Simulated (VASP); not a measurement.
# PbO2 (P4_2/mnm) in VASP: single point with PBE-based global hybrid with 5 % exact exchange

Aim: the single point of PbO2 with PBE-based global hybrid with 5 % exact exchange.

Everything below comes from runs of VASP 6.6.1. Logs are shortened: lines on timing, memory, paths and dates and some standing lists are left out, and cuts for length are marked.

### 1 The cell of the first run

It takes space group P4_2/mnm (No. 136, tetragonal). The conventional cell has a = 4.931 Å, b = 4.931 Å, c = 3.424 Å, α = 90.00°, β = 90.00°, γ = 90.00°. Pb (site symmetry mmm) has 6 O at 2.14 to 2.18 Å within 2.8 Å. Within 2.8 Å of O (site symmetry m2m) lie 3 Pb at 2.14 to 2.18 Å and 1 O at 2.69 Å.

### 2 Single point, PBE-based global hybrid with 5 % exact exchange

Input file POSCAR:

```
PbO2
1.0
    4.9311692481      0.0000000000      0.0000000000
    0.0000000000      4.9311692481      0.0000000000
    0.0000000000      0.0000000000      3.4244993807
Pb O
2 4
Direct
    0.0000000000      0.0000000000      0.0000000000
    0.5000000000      0.5000000000      0.5000000000
    0.3070318429      0.3070318429      0.0000000000
    0.8070318429      0.1929681571      0.5000000000
    0.1929681571      0.8070318429      0.5000000000
    0.6929681571      0.6929681571      0.0000000000
```

Input file INCAR.step1:

```
SYSTEM = PbO2
  ALGO = Normal
  EDIFF = 1E-5
  ENCUT = 520
  GGA = PE
  ISIF = 2
  ISMEAR = 0
  KPAR = 4
  LASPH = .TRUE.
  LCHARG = .FALSE.
  LREAL = .FALSE.
  LWAVE = .TRUE.
  NBANDS = 35
  NELM = 100
  PREC = Accurate
  SIGMA = 0.05
```

Input file INCAR.step2:

```
SYSTEM = PbO2
  AEXX = 0.05
  ALGO = Normal
  EDIFF = 1E-7
  ENCUT = 520
  GGA = PE
  ISIF = 2
  ISMEAR = 0
  ISTART = 1
  KPAR = 4
  LASPH = .TRUE.
  LCHARG = .FALSE.
  LHFCALC = .TRUE.
  LREAL = .FALSE.
  LWAVE = .FALSE.
  NBANDS = 35
  NELM = 100
  PREC = Accurate
  PRECFOCK = Fast
  SIGMA = 0.05
```

Input file KPOINTS:

```
k-points
0
G
  4 4 6
  0 0 0
```

Potentials or basis: VASP PAW PBE potentials, release 64 (Pb_d, O).

Run with:

```bash
$ cat potpaw_PBE.64/Pb_d/POTCAR potpaw_PBE.64/O/POTCAR > POTCAR
$ cp INCAR.step1 INCAR
$ mpirun -np 4 vasp_std > vasp.out
$ cp INCAR.step2 INCAR
$ mpirun -np 4 vasp_std > vasp.out
```

OUTCAR:

```text
SYSTEM = PbO2
   AEXX = 0.05
   EDIFF = 1E-7
   ENCUT = 520
   GGA = PE
   ISIF = 2
   ISMEAR = 0
   ISTART = 1
   LASPH = .TRUE.
   LHFCALC = .TRUE.
   LREAL = .FALSE.
   NELM = 100
   PREC = Accurate
   PRECFOCK = Fast

 ion  position               nearest neighbor table
   1  0.000  0.000  0.000-   3 2.14   6 2.14   5 2.18   4 2.18   4 2.18   5 2.18   2 3.88   2 3.88
                             2 3.88   2 3.88   2 3.88   2 3.88   2 3.88   2 3.88
   2  0.500  0.500  0.500-   4 2.14   5 2.14   3 2.18   6 2.18   3 2.18   6 2.18   1 3.88   1 3.88
                             1 3.88   1 3.88   1 3.88   1 3.88   1 3.88   1 3.88
   3  0.307  0.307  0.000-   1 2.14   2 2.18   2 2.18
   4  0.807  0.193  0.500-   2 2.14   1 2.18   1 2.18
   5  0.193  0.807  0.500-   2 2.14   1 2.18   1 2.18
   6  0.693  0.693  0.000-   1 2.14   2 2.18   2 2.18

  LATTYP: Found a simple tetragonal cell.
 ALAT       =     4.9311692481
 C/A-ratio  =     0.6944599158

  Lattice vectors:

 A1 = (   4.9311692481,   0.0000000000,   0.0000000000)
 A2 = (   0.0000000000,   4.9311692481,   0.0000000000)
 A3 = (   0.0000000000,   0.0000000000,   3.4244993807)

Analysis of symmetry for initial positions (statically):
=====================================================================
 Subroutine PRICEL returns:
 Original cell was already a primitive cell.

 Routine SETGRP: Setting up the symmetry group for a
 simple tetragonal supercell.

 Subroutine GETGRP returns: Found 16 space group operations
 (whereof  8 operations were pure point group operations)
 out of a pool of 16 trial point group operations.

The static configuration has the point symmetry D_2h.
 The point group associated with its full space group is D_4h.

Analysis of symmetry for dynamics (positions and initial velocities):
=====================================================================
 Subroutine PRICEL returns:
 Original cell was already a primitive cell.

 Routine SETGRP: Setting up the symmetry group for a
 simple tetragonal supercell.

 Subroutine GETGRP returns: Found 16 space group operations
 (whereof  8 operations were pure point group operations)
 out of a pool of 16 trial point group operations.

The dynamic configuration has the point symmetry D_2h.
 The point group associated with its full space group is D_4h.

 Subroutine INISYM returns: Found 16 space group operations
 (whereof  8 operations are pure point group operations),
 and found     1 'primitive' translations

----------------------------------------------------------------------------------------

                                     Primitive cell

  volume of cell :      83.2716

  direct lattice vectors                    reciprocal lattice vectors
     4.931169248  0.000000000  0.000000000     0.202791660  0.000000000  0.000000000
     0.000000000  4.931169248  0.000000000     0.000000000  0.202791660  0.000000000
     0.000000000  0.000000000  3.424499381     0.000000000  0.000000000  0.292013485

  length of vectors
     4.931169248  4.931169248  3.424499381     0.202791660  0.202791660  0.292013485

  position of ions in fractional coordinates (direct lattice)
     0.000000000  0.000000000  0.000000000
     0.500000000  0.500000000  0.500000000
     0.307031843  0.307031843  0.000000000
     0.807031843  0.192968157  0.500000000
     0.192968157  0.807031843  0.500000000
     0.692968157  0.692968157  0.000000000

  ion indices of the primitive-cell ions
   primitive index   ion index
                 1           1
                 2           2
                 3           3
                 4           4
                 5           5
                 6           6

----------------------------------------------------------------------------------------

 KPOINTS: k-points

Automatic generation of k-mesh.
 Grid dimensions read from file:
 generate k-points for:    4    4    6

 Generating k-lattice:

  Cartesian coordinates                     Fractional coordinates (reciprocal lattice)
     0.050697915  0.000000000  0.000000000     0.250000000  0.000000000  0.000000000
     0.000000000  0.050697915  0.000000000     0.000000000  0.250000000  0.000000000
     0.000000000  0.000000000  0.048668914     0.000000000  0.000000000  0.166666667

  Length of vectors
     0.050697915  0.050697915  0.048668914

  Shift w.r.t. Gamma in fractional coordinates (k-lattice)
     0.000000000  0.000000000  0.000000000

 Subroutine IBZKPT returns following result:
 ===========================================

 Found     24 irreducible k-points:

 Following reciprocal coordinates:
            Coordinates               Weight
  0.000000  0.000000  0.000000      1.000000
  0.250000  0.000000  0.000000      4.000000
  0.500000  0.000000  0.000000      2.000000
  0.250000  0.250000  0.000000      4.000000
  0.500000  0.250000  0.000000      4.000000
  0.500000  0.500000  0.000000      1.000000
[... 16 lines left out ...]
  0.500000  0.250000  0.500000      4.000000
  0.500000  0.500000  0.500000      1.000000
   k-points           NKPTS =     24   k-points in BZ     NKDIM =     96   number of bands    NBANDS=     35
   number of dos      NEDOS =    301   number of ions     NIONS =      6
   total plane-waves  NPLWV =  44800
   dimension x,y,z NGX =    40 NGY =   40 NGZ =   28
   dimension x,y,z NGXF=    80 NGYF=   80 NGZF=   56
   ions per type =               2   4
   NGX,Y,Z   is equivalent  to a cutoff of  13.49, 13.49, 13.59 a.u.
   NGXF,Y,Z  is equivalent  to a cutoff of  26.97, 26.97, 27.19 a.u.
 SYSTEM =  PbO2
   PREC   = accura    normal or accurate (medium, high low for compatibility)
   ISTART =      1    job   : 0-new  1-cont  2-samecut
   ICHARG =      0    charge: 1-file 2-atom 10-const
   ISPIN  =      1    spin polarized calculation?
   LNONCOLLINEAR =      F non collinear calculations
   LSORBIT =      F    spin-orbit coupling
   LASPH  =      T    aspherical Exc in radial PAW
   ENCUT  =  520.0 eV  38.22 Ry    6.18 a.u.   9.17  9.17  6.37*2*pi/ulx,y,z
   NELM   =    100;   NELMIN=  2; NELMDL=  0     # of ELM steps
   EDIFF  = 0.1E-06   stopping-criterion for ELM
   LREAL  =      F    real-space projection
   EDIFFG = 0.1E-05   stopping-criterion for IOM
   NSW    =      0    number of steps for IOM
   IBRION =     -1    ionic relax: 0-MD 1-quasi-New 2-CG
   NFREE  =      0    steps in history (QN), initial steepest desc. (CG)
   ISIF   =      2    stress and relaxation
   ISYM   =      3    0-nonsym 1-usesym 2-fastsym
   POTIM  = 0.5000    time-step for ionic-motion
   TEBEG  =    0.0;   TEEND  =   0.0 temperature during run
   PSTRESS=    0.0 pullay stress
   NELECT =      52.0000    total number of electrons
   NUPDOWN=      -1.0000    fix difference up-down
   EMIN   =  10.00;   EMAX   =-10.00  energy-range for DOS
   EFERMI =   0.00;   METHOD = LEGACY
   ISMEAR =     0;   SIGMA  =   0.05  broadening in eV -4-tet -1-fermi 0-gaus
   EFERMI_NEDOS =   21; number of points for ismear=-14 and -15
   IALGO  =     38    algorithm
   IMIX   =      1    mixing-type and parameters
     AMIX     =   0.40;   BMIX     =  1.00
     AMIX_MAG =   1.60;   BMIX_MAG =  1.00
  volume/ion in A,a.u.               =      13.88        93.66
  Fermi-wavevector in a.u.,A,eV,Ry     =   1.399298  2.644290 26.640694  1.958036
  Thomas-Fermi vector in A             =   2.522371
   LORBIT       =      0    0 simple, 1 ext, 2 COOP (PROOUT), +10 PAW based schemes
   GGA     = PE    functional components
   LHFCALC =     T    Hartree Fock is set to
   PRECFOCK=fast      Normal, Fast or Accurate (Low or Medium for compatibility)
   ENCUT4O =  -1.0   cutoff for four orbital integrals eV
   NKREDX  =     1    reduce k-point grid by
   NKREDY  =     1    reduce k-point grid by
   NKREDZ  =     1    reduce k-point grid by
   AEXX    =    0.0500 exact exchange contribution
   HFSCREEN=    0.0000 screening length (either q_TF or 0.3 A-1)
   HFSCREENC=   0.0000 screening length for correlation (either q_TF or 0.3 A-1)
   ENCUTFOCK=  -1.0 apply spherical cutoff to Coloumb kernel
   IVDW    =     0    specifies the selected vdW correction
   LEPSILON=     F    determine dielectric tensor
   LRPA    =     F    only Hartree local field effects (RPA)
 non-spin polarized calculation
 Gauss-broadening in eV      SIGMA  =   0.05
  energy-cutoff  :      520.00
  volume of cell :       83.27
 maximum number of plane-waves:      2257
 NGX is ok and might be reduce to    40

 number of electron      52.0000003 magnetization

 Free energy of the ion-electron system (eV)
  ---------------------------------------------------
  ext. energy  EPLUGINS =         0.00000000
  ---------------------------------------------------
  free energy    TOTEN  =       -34.15321566 eV

  energy without entropy =      -34.15321239  energy(sigma->0) =      -34.15321403

 E-fermi :   4.1413     XC(G=0): -10.2648

 val. band max:        4.0134624723   @ k =   0.5000   0.0000   0.5000
 cond. band min:       4.2558123701   @ k =   0.0000   0.0000   0.0000
 fundamental gap:      0.2423498978
 Fermi energy:         4.1413343457

 k-point     1 :       0.0000    0.0000    0.0000
  band No.  band energies     occupation
      1     -14.5551      2.00000
      2     -14.4193      2.00000
      3     -12.7311      2.00000
      4     -12.7311      2.00000
      5     -11.6629      2.00000
      6     -11.4315      2.00000
[... 27 lines left out ...]
     34      16.0486      0.00000
     35      16.6637      0.00000

 k-point     2 :       0.2500    0.0000    0.0000
  band No.  band energies     occupation
      1     -14.3837      2.00000
      2     -14.3084      2.00000
      3     -13.1957      2.00000
      4     -13.0666      2.00000
      5     -11.3968      2.00000
      6     -11.3963      2.00000
[... 27 lines left out ...]
     34      16.6527      0.00000
     35      16.6747      0.00000
[... 796 lines left out ...]
     34      15.3582      0.00000
     35      17.4316      0.00000

 k-point    24 :       0.5000    0.5000    0.5000
  band No.  band energies     occupation
      1     -13.9612      2.00000
      2     -13.9612      2.00000
      3     -13.7197      2.00000
      4     -13.7197      2.00000
      5     -11.1948      2.00000
      6     -11.1948      2.00000
[... 27 lines left out ...]
     34      14.6914      0.00000
     35      18.0886      0.00000

------------------------ aborting loop because EDIFF is reached ----------------------------------------

  FORCE on cell =-STRESS in cart. coord.  units (eV):
  Direction    XX          YY          ZZ          XY          YZ          ZX
  --------------------------------------------------------------------------------------
  -------------------------------------------------------------------------------------
  Total        3.5682410      3.5682410      3.4546785     -0.0000000      0.0000000      0.0000000
  in kB       68.6543164     68.6543164     66.4693308     -0.0000000      0.0000000      0.0000000
  external PRESSURE =      67.9259879 kB  Pullay stress =       0.0000000 kB

 VOLUME and BASIS-vectors are now :
 -----------------------------------------------------------------------------
  energy-cutoff  :      520.00
  volume of cell :       83.27
      direct lattice vectors                 reciprocal lattice vectors
     4.931169248  0.000000000  0.000000000     0.202791660  0.000000000  0.000000000
     0.000000000  4.931169248  0.000000000     0.000000000  0.202791660  0.000000000
     0.000000000  0.000000000  3.424499381     0.000000000  0.000000000  0.292013485

 POSITION                                       TOTAL-FORCE (eV/Angst)
 -----------------------------------------------------------------------------------
      0.00000      0.00000      0.00000         0.000000      0.000000      0.000000
      2.46558      2.46558      1.71225         0.000000      0.000000      0.000000
      1.51403      1.51403      0.00000        -0.001968     -0.001968     -0.000000
      3.97961      0.95156      1.71225        -0.001968      0.001968     -0.000000
      0.95156      3.97961      1.71225         0.001968     -0.001968      0.000000
      3.41714      3.41714      0.00000         0.001968      0.001968      0.000000
 -----------------------------------------------------------------------------------
    total drift:                               -0.000000      0.000000      0.000000

  FREE ENERGIE OF THE ION-ELECTRON SYSTEM (eV)
  ---------------------------------------------------
  free  energy   TOTEN  =       -34.1532156608 eV

  energy  without entropy=      -34.1532123906  energy(sigma->0) =      -34.15321403
```

Run time: 44 min. Hardware: 4 MPI ranks of Intel Xeon Platinum 8175M at 2.50GHz (Skylake/Cascade Lake), shared host; peak memory 0.27 GiB.

Results:

| Quantity | Value |
| --- | --- |
| Free energy | -34.1532 eV |
| Pressure | 6.8 GPa |
| Band gap on the k mesh | 0.24 eV (least direct gap 0.72 eV) |

Forces in eV/Å, atoms in the order of the input:
```
Pb   0.000  0.000  0.000
Pb   0.000  0.000  0.000
O   -0.002 -0.002  0.000
O   -0.002  0.002  0.000
O    0.002 -0.002  0.000
O    0.002  0.002  0.000
```

Stress tensor (GPa, compression positive):
```
6.87 0.00 0.00
0.00 6.87 0.00
0.00 0.00 6.65
```

Levels at points of the mesh, in eV from the valence-band top:
```tsv
k point	band 24	band 25	band 26	band 27	band 28	band 29
(0.00, 0.00, 0.00)	-0.48	-0.48	-0.48	0.24	4.94	6.45
(0.50, 0.00, 0.00)	-0.52	-0.29	-0.29	3.12	3.12	7.07
(0.50, 0.50, 0.00)	-0.54	-0.41	-0.41	3.51	3.51	7.41
(0.00, 0.00, 0.50)	-1.10	-0.75	-0.75	4.47	4.47	9.69
(0.50, 0.00, 0.50)	-0.74	0.00	0.00	4.82	4.82	8.12
(0.50, 0.50, 0.50)	-0.60	-0.46	-0.46	3.49	3.49	9.05
```

Caveat: the cell stands under pressure; the PAW data sets were made with another functional, which shifts forces and pressure a little; spin-orbit coupling is left out, which moves the levels of the heavy elements. A k mesh can miss the band edges.
